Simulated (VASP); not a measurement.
## CoSi2: single point with PBE

Crystal: CoSi2.

```
CELL_PARAMETERS angstrom
0.00000 2.65285 2.65285
2.65285 0.00000 2.65285
2.65285 2.65285 0.00000
ATOMIC_POSITIONS crystal
Co 0.00000 0.00000 0.00000
Si 0.25000 0.25000 0.25000
Si 0.75000 0.75000 0.75000
```

```json
{
 "Program": "VASP 6.6.1",
 "Task": "single point",
 "Functional": "PBE",
 "Potentials or basis": "VASP PAW PBE potentials, release 64 (Co, Si)",
 "Cutoff": "520 eV",
 "k mesh": "14 × 14 × 14",
 "Occupations": "gaussian, width 0.1 eV",
 "Spin": "no spin polarisation",
 "Dipole correction": "no",
 "Further INCAR settings": "ALGO = Normal; EDIFF = 1e-06; NBANDS = 16"
}
```

The pressure is 5.7 GPa. The band gap on the k mesh is zero (an odd number of electrons rules out a gap without spin polarisation).

Levels at points of the mesh, in eV from the Fermi level:
| k point | band 6 | band 7 | band 8 | band 9 | band 10 | band 11 | band 12 | band 13 |
| --- | --- | --- | --- | --- | --- | --- | --- | --- |
| (0.00, 0.00, 0.00) | -2.02 | 1.03 | 3.44 | 3.44 | 3.44 | 3.51 | 3.51 | 3.51 |
| (0.50, 0.00, 0.00) | -1.72 | -1.72 | -0.50 | -0.50 | 2.77 | 3.48 | 3.48 | 4.58 |
| (0.50, 0.50, 0.00) | -2.05 | -2.05 | -2.01 | -1.41 | 1.68 | 2.93 | 8.57 | 9.86 |

Run time: 31 s on 1 thread of Intel(R) Xeon(R) Platinum 8559C (Emerald Rapids), on a shared host, peak memory 0.19 GiB.

Caveat: the cell stands under pressure; the run has no spin polarisation. Spin polarisation is off, so any magnetic state and its effect on volume and gap are missing.
